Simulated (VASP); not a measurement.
# BiS in VASP: a series of runs

The runs below take BiS through relaxation of shape and atoms at fixed volume, single point, with PBE.

All numbers are computed with VASP 6.6.1; they aren't measurements. Logs are shortened: lines on timing, memory, paths and dates and some standing lists are left out, and cuts for length are marked.

**1. The cell of the first run**

It takes space group P6_3/mmc (No. 194, hexagonal). The conventional cell has a = 4.402 Å, b = 4.402 Å, c = 6.931 Å, α = 90.00°, β = 90.00°, γ = 120.00°. Bi (site symmetry -3m) has 6 S at 3.08 Å and 2 Bi at 3.47 Å within 4.0 Å. Within 4.0 Å of S (site symmetry -6m2) lie 6 Bi at 3.08 Å.

**2. Relaxation of shape and atoms at fixed volume, PBE (29.07 Å³/atom)**

Contents of INCAR:

```
ALGO     = Normal         # electronic algorithm
EDIFF    = 1E-7           # SCF threshold, eV
EDIFFG   = -0.01          # ionic threshold
ENCUT    = 500            # plane-wave cutoff, eV
GGA      = PE             # functional
GGA_COMPAT= False        
IBRION   = 2              # ionic algorithm
ISIF     = 4              # what is computed and relaxed
ISMEAR   = 0              # smearing method
LASPH    = True           # aspherical terms in the spheres
LCHARG   = False          # write CHGCAR
LREAL    = False          # projectors in reciprocal space
LWAVE    = False          # write WAVECAR
NELM     = 120            # most SCF steps
NELMIN   = 4            
NSW      = 60             # ionic steps
PREC     = Accurate       # precision mode
SIGMA    = 0.05           # smearing width, eV
```

Contents of KPOINTS:

```
k-points
0
Gamma
  10 10 6
```

Contents of POSCAR:

```
BiS
1.0
    4.4016025728      0.0000000000      0.0000000000
   -2.2008012864      3.8118996454      0.0000000000
    0.0000000000      0.0000000000      6.9310526654
Bi S
2 2
Direct
    0.0000000000      0.0000000000      0.0000000000
    0.0000000000      0.0000000000      0.5000000000
    0.3333333333      0.6666666667      0.2500000000
    0.6666666667      0.3333333333      0.7500000000
```

Potentials or basis: VASP PAW PBE potentials, release 64 (Bi_d, S).

Command:

```sh
$ cat potpaw_PBE.64/Bi_d/POTCAR potpaw_PBE.64/S/POTCAR > POTCAR
$ mpirun -np 1 vasp_std > vasp.out
```

OUTCAR:

```text
EDIFF = 1E-7
   EDIFFG = -0.01
   ENCUT = 500
   GGA = PE
   IBRION = 2
   ISIF = 4
   ISMEAR = 0
   LASPH = True
   LREAL = False
   NELM = 120
   NELMIN = 4
   NSW = 60
   PREC = Accurate

 ion  position               nearest neighbor table
   1  0.000  0.000  0.000-   3 3.08   4 3.08   3 3.08   4 3.08   4 3.08   3 3.08   2 3.47   2 3.47

   2  0.000  0.000  0.500-   3 3.08   4 3.08   3 3.08   4 3.08   4 3.08   3 3.08   1 3.47   1 3.47

   3  0.333  0.667  0.250-   1 3.08   2 3.08   1 3.08   2 3.08   1 3.08   2 3.08
   4  0.667  0.333  0.750-   1 3.08   2 3.08   1 3.08   2 3.08   1 3.08   2 3.08

  LATTYP: Found a hexagonal cell.
 ALAT       =     4.4016025728
 C/A-ratio  =     1.5746657157

  Lattice vectors:

 A1 = (   4.4016025728,   0.0000000000,   0.0000000000)
 A2 = (  -2.2008012864,   3.8118996454,   0.0000000000)
 A3 = (   0.0000000000,   0.0000000000,   6.9310526654)

Analysis of symmetry for initial positions (statically):
=====================================================================
 Subroutine PRICEL returns:
 Original cell was already a primitive cell.

 Routine SETGRP: Setting up the symmetry group for a
 hexagonal supercell.

 Subroutine GETGRP returns: Found 24 space group operations
 (whereof 12 operations were pure point group operations)
 out of a pool of 24 trial point group operations.

The static configuration has the point symmetry D_3d.
 The point group associated with its full space group is D_6h.

Analysis of symmetry for dynamics (positions and initial velocities):
=====================================================================
 Subroutine PRICEL returns:
 Original cell was already a primitive cell.

 Routine SETGRP: Setting up the symmetry group for a
 hexagonal supercell.

 Subroutine GETGRP returns: Found 24 space group operations
 (whereof 12 operations were pure point group operations)
 out of a pool of 24 trial point group operations.

The dynamic configuration has the point symmetry D_3d.
 The point group associated with its full space group is D_6h.

 Subroutine INISYM returns: Found 24 space group operations
 (whereof 12 operations are pure point group operations),
 and found     1 'primitive' translations

----------------------------------------------------------------------------------------

                                     Primitive cell

  volume of cell :     116.2924

  direct lattice vectors                    reciprocal lattice vectors
     4.401602573  0.000000000  0.000000000     0.227189980  0.131168196  0.000000000
    -2.200801286  3.811899645  0.000000000     0.000000000  0.262336392  0.000000000
     0.000000000  0.000000000  6.931052665     0.000000000  0.000000000  0.144278228

  length of vectors
     4.401602573  4.401602573  6.931052665     0.262336392  0.262336392  0.144278228

  position of ions in fractional coordinates (direct lattice)
     0.000000000  0.000000000  0.000000000
     0.000000000  0.000000000  0.500000000
     0.333333333  0.666666667  0.250000000
     0.666666667  0.333333333  0.750000000

  ion indices of the primitive-cell ions
   primitive index   ion index
                 1           1
                 2           2
                 3           3
                 4           4

----------------------------------------------------------------------------------------

 KPOINTS: k-points

Automatic generation of k-mesh.
 Grid dimensions read from file:
 generate k-points for:   10   10    6

 Generating k-lattice:

  Cartesian coordinates                     Fractional coordinates (reciprocal lattice)
     0.022718998  0.013116820  0.000000000     0.100000000  0.000000000  0.000000000
     0.000000000  0.026233639  0.000000000     0.000000000  0.100000000  0.000000000
     0.000000000  0.000000000  0.024046371     0.000000000  0.000000000  0.166666667

  Length of vectors
     0.026233639  0.026233639  0.024046371

  Shift w.r.t. Gamma in fractional coordinates (k-lattice)
     0.000000000  0.000000000  0.000000000

 Subroutine IBZKPT returns following result:
 ===========================================

 Found     56 irreducible k-points:

 Following reciprocal coordinates:
            Coordinates               Weight
  0.000000  0.000000  0.000000      1.000000
  0.100000  0.000000  0.000000      6.000000
  0.200000  0.000000  0.000000      6.000000
  0.300000  0.000000  0.000000      6.000000
  0.400000  0.000000  0.000000      6.000000
  0.500000  0.000000  0.000000      3.000000
[... 16 lines left out ...]
  0.300000  0.100000  0.166667     24.000000
  0.400000  0.100000  0.166667     24.000000
 [... further k-points ...]
   k-points           NKPTS =     56   k-points in BZ     NKDIM =     56   number of bands    NBANDS=     25
   number of dos      NEDOS =    301   number of ions     NIONS =      4
   total plane-waves  NPLWV =  55296
   dimension x,y,z NGX =    32 NGY =   32 NGZ =   54
   dimension x,y,z NGXF=    64 NGYF=   64 NGZF=  108
   ions per type =               2   2
   NGX,Y,Z   is equivalent  to a cutoff of  12.09, 12.09, 12.95 a.u.
   NGXF,Y,Z  is equivalent  to a cutoff of  24.17, 24.17, 25.90 a.u.
 SYSTEM =  unknown system
   PREC   = accura    normal or accurate (medium, high low for compatibility)
   ISTART =      0    job   : 0-new  1-cont  2-samecut
   ICHARG =      2    charge: 1-file 2-atom 10-const
   ISPIN  =      1    spin polarized calculation?
   LNONCOLLINEAR =      F non collinear calculations
   LSORBIT =      F    spin-orbit coupling
   LASPH  =      T    aspherical Exc in radial PAW
   ENCUT  =  500.0 eV  36.75 Ry    6.06 a.u.   8.03  8.03 12.64*2*pi/ulx,y,z
   NELM   =    120;   NELMIN=  4; NELMDL= -5     # of ELM steps
   EDIFF  = 0.1E-06   stopping-criterion for ELM
   LREAL  =      F    real-space projection
   EDIFFG = -.1E-01   stopping-criterion for IOM
   NSW    =     60    number of steps for IOM
   IBRION =      2    ionic relax: 0-MD 1-quasi-New 2-CG
   NFREE  =      1    steps in history (QN), initial steepest desc. (CG)
   ISIF   =      4    stress and relaxation
   ISYM   =      2    0-nonsym 1-usesym 2-fastsym
   POTIM  = 0.5000    time-step for ionic-motion
   TEBEG  =    0.0;   TEEND  =   0.0 temperature during run
   PSTRESS=    0.0 pullay stress
   NELECT =      42.0000    total number of electrons
   NUPDOWN=      -1.0000    fix difference up-down
   EMIN   =  10.00;   EMAX   =-10.00  energy-range for DOS
   EFERMI =   0.00;   METHOD = LEGACY
   ISMEAR =     0;   SIGMA  =   0.05  broadening in eV -4-tet -1-fermi 0-gaus
   EFERMI_NEDOS =   21; number of points for ismear=-14 and -15
   IALGO  =     38    algorithm
   IMIX   =      4    mixing-type and parameters
     AMIX     =   0.40;   BMIX     =  1.00
     AMIX_MAG =   1.60;   BMIX_MAG =  1.00
  volume/ion in A,a.u.               =      29.07       196.20
  Fermi-wavevector in a.u.,A,eV,Ry     =   1.165845  2.203127 18.492961  1.359194
  Thomas-Fermi vector in A             =   2.302366
   LORBIT       =      0    0 simple, 1 ext, 2 COOP (PROOUT), +10 PAW based schemes
   GGA     = PE    functional components
   LHFCALC =     F    Hartree Fock is set to
   AEXX    =    0.0000 exact exchange contribution
   IVDW    =     0    specifies the selected vdW correction
   LEPSILON=     F    determine dielectric tensor
   LRPA    =     F    only Hartree local field effects (RPA)
 conjugate gradient relaxation of ions
 non-spin polarized calculation
 Gauss-broadening in eV      SIGMA  =   0.05
  energy-cutoff  :      500.00
  volume of cell :      116.29
 maximum number of plane-waves:      2982
   NGX = 17   NGY = 17   NGZ = 25

--------------------------------------- Ionic step        1  -------------------------------------------

 number of electron      42.0000007 magnetization

 Free energy of the ion-electron system (eV)
  ---------------------------------------------------
  ext. energy  EPLUGINS =         0.00000000
  ---------------------------------------------------
  free energy    TOTEN  =       -16.08351123 eV

  energy without entropy =      -16.08081881  energy(sigma->0) =      -16.08216502

------------------------ aborting loop because EDIFF is reached ----------------------------------------

  FORCE on cell =-STRESS in cart. coord.  units (eV):
  Direction    XX          YY          ZZ          XY          YZ          ZX
  --------------------------------------------------------------------------------------
  -------------------------------------------------------------------------------------
  Total       -2.3171129     -2.3171129     -2.5249511      0.0000000      0.0000000      0.0000000
  in kB      -31.9231903    -31.9231903    -34.7866071      0.0000000      0.0000000      0.0000000
  external PRESSURE =     -32.8776626 kB  Pullay stress =       0.0000000 kB
[... 137 lines left out ...]
  energy  without entropy=      -16.0824082026  energy(sigma->0) =      -16.08358732

--------------------------------------- Ionic step        5  -------------------------------------------

 number of electron      42.0000012 magnetization

 Free energy of the ion-electron system (eV)
  ---------------------------------------------------
  ext. energy  EPLUGINS =         0.00000000
  ---------------------------------------------------
  free energy    TOTEN  =       -16.08497081 eV

  energy without entropy =      -16.08259590  energy(sigma->0) =      -16.08378336

 E-fermi :   5.8388     XC(G=0):  -9.3514

 val. band max:        5.8231545854   @ k =   0.2000   0.2000   0.0000
 cond. band min:       5.8398565233   @ k =   0.1000   0.0000   0.5000
 fundamental gap:      0.0167019379
 Fermi energy:         5.8388033132

 k-point     1 :       0.0000    0.0000    0.0000
  band No.  band energies     occupation
      1     -17.9027      2.00000
      2     -17.8654      2.00000
      3     -17.8654      2.00000
      4     -17.8587      2.00000
      5     -17.8586      2.00000
      6     -17.8397      2.00000
[... 661 lines left out ...]
     24       7.5759      0.00000
     25       8.2443      0.00000

 [... further k-points ...]

------------------------ aborting loop because EDIFF is reached ----------------------------------------

  FORCE on cell =-STRESS in cart. coord.  units (eV):
  Direction    XX          YY          ZZ          XY          YZ          ZX
  --------------------------------------------------------------------------------------
  -------------------------------------------------------------------------------------
  Total       -2.3024641     -2.3024641     -2.3191480      0.0000000     -0.0000000      0.0000000
  in kB      -31.7213722    -31.7213722    -31.9512285      0.0000000     -0.0000000      0.0000000
  external PRESSURE =     -31.7979909 kB  Pullay stress =       0.0000000 kB
[... 19 lines left out ...]
  FREE ENERGIE OF THE ION-ELECTRON SYSTEM (eV)
  ---------------------------------------------------
  free  energy   TOTEN  =       -16.0849708106 eV

  energy  without entropy=      -16.0825959014  energy(sigma->0) =      -16.08378336

 reached required accuracy - stopping structural energy minimisation
```

It took 11 min on 1 thread of Oxide Virtual Turin-like, shared host; peak memory 0.27 GiB.

Results:

```yaml
Free_energy: -16.0850 eV
Energy_gained_by_relaxing: 0.4 meV/atom
Ionic_steps: 5
Pressure_after_relaxing: -3.2 GPa
Band_gap_on_the_k_mesh: zero (bands 21 and 22 overlap by 1.53 eV)
```

The path:
```
step  energy change (eV)  largest force (eV/Å)  pressure (GPa)  volume (Å³)
   1              0.0000                0.0000           -3.29       116.29
   2             -0.0003                0.0000           -3.27       116.29
   3             -0.0011                0.0000           -3.22       116.29
   4             -0.0013                0.0000           -3.14       116.29
   5             -0.0015                0.0000           -3.18       116.29
```

Final structure:
```yaml
crystal:
  lattice:
    - [4.42810, 0.00000, 0.00000]
    - [-2.21405, 3.83484, 0.00000]
    - [0.00000, 0.00000, 6.84836]
  atoms:
    - { symbol: Bi, position: [0.00000, 0.00000, 0.00000] }
    - { symbol: Bi, position: [0.00000, 0.00000, 0.50000] }
    - { symbol: S, position: [0.33333, 0.66667, 0.25000] }
    - { symbol: S, position: [0.66667, 0.33333, 0.75000] }
```

Caveat: spin-orbit coupling is left out, which moves the levels of the heavy elements.

**3. Single point, PBE**

This run uses another cell than the first one, of 27.17 Å³/atom.

Contents of INCAR:

```
SYSTEM = BiS
PREC     = Accurate       ! precision mode
ENCUT    = 500            ! plane-wave cutoff, eV
EDIFF    = 1E-6           ! SCF threshold, eV
ISMEAR   = 0              ! smearing method
SIGMA    = 0.05           ! smearing width, eV
LREAL    = .FALSE.        ! projectors in reciprocal space
LASPH    = .TRUE.         ! aspherical terms in the spheres
NELM     = 120            ! most SCF steps
ALGO     = Normal         ! electronic algorithm
ISIF     = 2              ! what is computed and relaxed
LWAVE    = .FALSE.        ! write WAVECAR
LCHARG   = .FALSE.        ! write CHGCAR
GGA      = PE             ! functional
NBANDS   = 29             ! bands
GGA_COMPAT= .FALSE.
```

Contents of KPOINTS:

```
Automatic mesh
0
G
  10 10 6
  0 0 0
```

Contents of POSCAR:

```
BiS
1.0
    4.2531522690      0.0000000000      0.0000000000
   -2.1265761345      3.6833379111      0.0184166896
    0.0000000000      0.0346884757      6.9376951447
Bi S
2 2
Direct
    0.0000000000      0.0000000000      0.0000000000
    0.0000000000      0.0000000000      0.5000000000
    0.3333333333      0.6666666667      0.2500000000
    0.6666666667      0.3333333333      0.7500000000
```

Potentials or basis: VASP PAW PBE potentials, release 64 (Bi_d, S).

Command:

```sh
$ cat potpaw_PBE.64/Bi_d/POTCAR potpaw_PBE.64/S/POTCAR > POTCAR
$ mpirun -np 1 vasp_std > vasp.out
```

Run time: 10 min. Hardware: 1 thread of Oxide Virtual Turin-like, shared host; peak memory 0.48 GiB.

The run converged. Its results:

| Quantity | Value |
| --- | --- |
| Free energy | -16.1613 eV |
| Pressure | -0.1 GPa |
| Band gap on the k mesh | zero (bands 21 and 22 overlap by 1.97 eV) |

Levels at points of the mesh, in eV from the Fermi level:
```
           k point  band 17  band 18  band 19  band 20  band 21  band 22  band 23  band 24  band 25  band 26
(0.00, 0.00, 0.00)    -3.31    -2.97    -2.97    -2.36    -1.82     0.88     0.88     0.94     0.94     3.78
(0.50, 0.00, 0.00)    -4.76    -2.98    -2.84    -2.43    -1.68    -0.31     1.37     1.95     3.03     3.61
(0.00, 0.50, 0.00)    -4.76    -2.98    -2.85    -2.43    -1.68    -0.31     1.37     1.96     3.04     3.61
(0.00, 0.00, 0.50)    -3.25    -3.24    -3.19    -3.19     0.45     0.45     0.74     0.74     0.79     0.79
(0.50, 0.00, 0.50)    -4.10    -4.09    -3.94    -3.91     0.65     0.67     1.33     1.36     1.52     1.53
(0.00, 0.50, 0.50)    -4.10    -4.08    -3.96    -3.90     0.64     0.68     1.32     1.39     1.50     1.52
```

Caveat: spin-orbit coupling is left out, which moves the levels of the heavy elements.

[end of part 1 of 2]

The gap in the log of VASP goes by the Fermi energy; the results here count the filled bands.